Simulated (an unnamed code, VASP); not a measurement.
# Two plane-wave programs on P

Contents of POSCAR:

```
P
1.0
    1.6978860328      0.9802749581      3.2331520973
   -1.6978860328      0.9802749581      3.2331520973
    0.0000000000     -1.9605499161      3.2331520973
P
2
Direct
    0.2270802500      0.2270802500      0.2270802500
    0.7729197500      0.7729197500      0.7729197500
```

File INCAR.step1:

```
PREC = Accurate
ENCUT = 520
ISMEAR = 0
SIGMA = 0.15
LREAL = False
LASPH = True
NELM = 100
NBANDS = 12
GGA = PE
ALGO = Normal
EDIFF = 1E-4
LWAVE = True
LCHARG = False
```

The input INCAR.step2:

```
PREC = Accurate
ENCUT = 520
EDIFF = 1E-6
ISMEAR = 0
SIGMA = 0.15
LREAL = False
LASPH = True
NELM = 100
ALGO = Normal
ISIF = 2
LWAVE = False
LCHARG = True
METAGGA = R2SCAN
LMIXTAU = True
LELF = True
LVHAR = True
NBANDS = 12
ISTART = 1
```

The input KPOINTS:

```
Automatic mesh
0
Gamma
  18 18 18
```

Input for the unnamed code:

```yaml
crystal:
  lattice:
    - [1.6978860328, 0.9802749581, 3.2331520973]
    - [-1.6978860328, 0.9802749581, 3.2331520973]
    - [0.0, -1.9605499161, 3.2331520973]
  atoms:
    - { symbol: P, position: [0.22708025, 0.22708025, 0.22708025] }
    - { symbol: P, position: [0.77291975, 0.77291975, 0.77291975] }
basis:
  ecutwfc: 500
kpoints:
  mp_grid: { grid: [18, 18, 18] }
hamiltonian:
  xc: r2scan
scf:
  occupations: { method: gaussian, width: 0.15 }
output:
  forces: true
  stress: true
  eigenvalues: true
```

Alike in both runs: task single point; functional r2SCAN; k mesh 18 × 18 × 18; occupations gaussian, width 0.15 eV; no spin polarisation.

|  | VASP | unnamed code |
| --- | --- | --- |
| version | VASP 6.6.1 | unnamed code |
| potentials or method | VASP PAW PBE potentials, release 64 (P) | scalar-relativistic, plane waves, PAW |
| plane-wave cutoff (eV) | 520 | 500 |
| valence electrons in the cell | 10 | 10 |

The unnamed code gave:

| Item | Value |
| --- | --- |
| gap on the k mesh at the Fermi level (eV) | none |
| pressure (GPa) | 1.9 |
| traceless stress, the component that is largest in VASP (GPa) | -3.01 |
| rms of the force components (eV/Å) | 0.063 |

Task: Which values does VASP return?

Result: gap on the k mesh at the Fermi level (eV): none; pressure (GPa): 1.3; traceless stress, the component that is largest in VASP (GPa): -2.92; rms of the force components (eV/Å): 0.120.

VASP's potentials were made for PBE, not for r2SCAN. Atom by atom the forces differ by 0.057 eV/Å (rms over components). A gap of «none» marks a metal or a gap that the smearing closes.

Time and hardware:

|  | unnamed code | VASP |
| --- | --- | --- |
| wall time | 25 s | not given |
| run on | 1 thread | 1 core |
| processor | Arm Neoverse V2 | Intel Xeon Platinum 8259CL (Skylake/Cascade Lake) |
| launch command | `dft run input.yaml --threads 1 --pin off --max-ram 2560MiB --backend cpu --events-out ev --progress --plain --runs-dir out` | `mpirun -np 1 vasp_std > vasp.out` |

Each time is that of a single run on a host shared with other jobs, which can slow it. A run may also have computed things that aren't shown. The unnamed code was a development build.
